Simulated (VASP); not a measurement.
**GaP: single point with PBE**

The system is GaP, a slab with vacuum.

```
Ga P
1.0
     3.95300    0.00000    0.00000
    -1.97650    3.42340    0.00000
     0.00000    0.00000   28.00000
Ga P
1 1
Cartesian
  0.0000 2.2823 14.4285
  1.9765 1.1411 13.5715
```

```yaml
Program: VASP 6.6.1
Task: single point
Functional: PBE
Potentials_or_basis: VASP PAW PBE potentials, release 64 (Ga_d, P)
Cutoff: 400 eV
k_mesh: 9 × 9 × 1
Occupations: gaussian, width 0.02 eV
Spin: no spin polarisation
Dipole_correction: yes
Further_INCAR_settings: ALGO = Normal; EDIFF = 1e-06; NBANDS = 16; NELMDL = -8
```

| Item | Value |
| --- | --- |
| Largest force | 1.590 eV/Å |
| Band gap on the k mesh | 1.13 eV (least direct gap 1.56 eV) |

Forces on the atoms (eV/Å):
```
Ga   0.000  0.000 -1.590
P    0.000  0.000  1.590
```

Levels at points of the mesh, in eV from the valence-band top:
```tsv
k point	band 7	band 8	band 9	band 10	band 11	band 12
(0.00, 0.00, 0.00)	-3.12	0.00	0.00	1.56	2.68	4.18
```

It took 96 s on 1 thread of Intel Xeon 8481C (shared host), peak memory 0.4 GiB.
